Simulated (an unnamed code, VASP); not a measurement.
This is a calculation of Sn for VASP 6.6.1.

File INCAR:

```
SYSTEM = Sn
  PREC = Accurate
  ENCUT = 600
  EDIFF = 1E-6
  ISMEAR = -1
  SIGMA = 0.05
  LREAL = .FALSE.
  LASPH = .TRUE.
  NELM = 60
  ALGO = Normal
  ISIF = 3
  LWAVE = .FALSE.
  LCHARG = .FALSE.
  GGA = PE
  IVDW = 12
  IBRION = 2
  NSW = 60
  EDIFFG = -0.01
```

Contents of KPOINTS:

```
Automatic mesh
0
G
  11 11 11
  0 0 0
```

Contents of POSCAR:

```
Sn
1.0
   -1.7265390000      1.7755470000      2.3383420000
    1.7265390000     -1.7755470000      2.3383420000
    1.7265390000      1.7755470000     -2.3383420000
Sn
1
Direct
    0.0000000000      0.0000000000      0.0000000000
```

Potentials or basis: VASP PAW PBE potentials, release 64 (Sn_d).

Command:

```bash
$ cat potpaw_PBE.64/Sn_d/POTCAR > POTCAR
$ mpirun -np 1 vasp_std > vasp.out
```

Set up the same calculation for the unnamed code. Potentials there: unnamed-code PAW.

As run (the cutoff follows the program's own potentials):

File input.yaml:

```yaml
crystal:
  lattice:
    - [-1.726539, 1.775547, 2.338342]
    - [1.726539, -1.775547, 2.338342]
    - [1.726539, 1.775547, -2.338342]
  atoms:
    - { symbol: Sn, position: [0.0, 0.0, 0.0] }
hamiltonian:
  xc: pbe
  pseudopotentials: { kind: paw }
  dispersion: d3bj
kpoints:
  mp_grid: { grid: [11, 11, 11] }
scf:
  occupations: { method: fermi_dirac, width: 0.05 }
output:
  forces: true
  stress: true
  eigenvalues: true
relax:
  f_tol: 0.01
  max_steps: 40
  cell: { stress_tol: 0.05 }
```

Potentials or basis: unnamed-code PAW.

The run is started by

```bash
$ dft run input.yaml --threads 2 --pin off --max-ram 5632MiB --backend cpu --events-out ev --progress --plain --runs-dir out
```

Both were run:

|  | VASP | unnamed code | unnamed code less VASP |
| --- | --- | --- | --- |
| gap on the k mesh at the Fermi level, each at its own relaxed structure (eV) | none | none | - |
| relaxed volume (Å³/atom) | 26.86 | 26.84 | -0.016 |
| relaxed length of the cell vector where the two differ most in proportion (Å) | 3.341 | 3.340 | -0.0015 |

A gap of «none» marks a metal or a gap that the smearing closes.

Noted on the unnamed code's run: the plane-wave basis is chosen anew once the cell has moved, so the energies of steps on either side of that aren't comparable.

Cost of the runs:

- unnamed code: 11 s of wall time on 2 threads of an Arm Neoverse V2, started by `dft run input.yaml --threads 2 --pin off --max-ram 5632MiB --backend cpu --events-out ev --progress --plain --runs-dir out`.

Each run was timed once on a shared host, so it is rough. The unnamed code's time covers its whole relaxation, of 6 steps. The unnamed code was a development build. These times show the scale of the cost.
